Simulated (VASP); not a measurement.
Runs of VASP 6.6.1 on SnO2. The structure is that of space group R-3m (No. 166), or close to it. The cells are those of the table. 

| cell | gap on the mesh (eV) | pressure (GPa) | largest force (eV/Å) |
| --- | --- | --- | --- |
| a = 5.496 Å, angles 33.6°, 3 atoms | 2.32 | 1.9 | 0.33 |
| a = 5.610 Å, angles 32.4°, 3 atoms | 2.62 | 5.6 | 0.36 |
| a = 4.931 Å, angles 40.3°, 3 atoms | 0.97 | (b) | 0.14 |
| a = 5.261 Å, angles 35.8°, 3 atoms | 2.00 | 0.6 | 0.06 |
| a = 5.150 Å, angles 37.2°, 3 atoms | (a) | -2.7 | 0.08 |
| a = 5.040 Å, angles 38.7°, 3 atoms | 1.32 | -5.6 | 0.11 |

Alike in all rows: task single point; level PBE; potentials or basis VASP PAW PBE potentials, release 64 (Sn_d, O); no spin polarisation; k mesh 12 × 12 × 12; cutoff (eV) 520; smearing gaussian 0.05 eV.

Problem. Estimate the missing entries.

Solution. (a) 1.66; (b) -8.3.

Caveats: spin-orbit coupling is left out, which moves the levels of the heavy elements; the stress differs along the axes, from -3 to 4 GPa (at least some runs); the stress differs along the axes, from -3 to 10 GPa (at least some runs); the stress differs along the axes, from -12 to -0 GPa (at least some runs); the stress differs along the axes, from -9 to 0 GPa (at least some runs).

A k mesh can miss the band edges, and the runs leave out spin-orbit coupling on Sn.

Run times: 6 timed runs behind this (PBE single point; inputs of 3 atoms) needed 1.9 to 2.8 min of wall time each (median 2.1 min), on one MPI rank of Intel Xeon 6975P-C (Granite Rapids). Launch command: `mpirun -np 1 vasp_std > vasp.out`. The hosts were shared with other jobs.
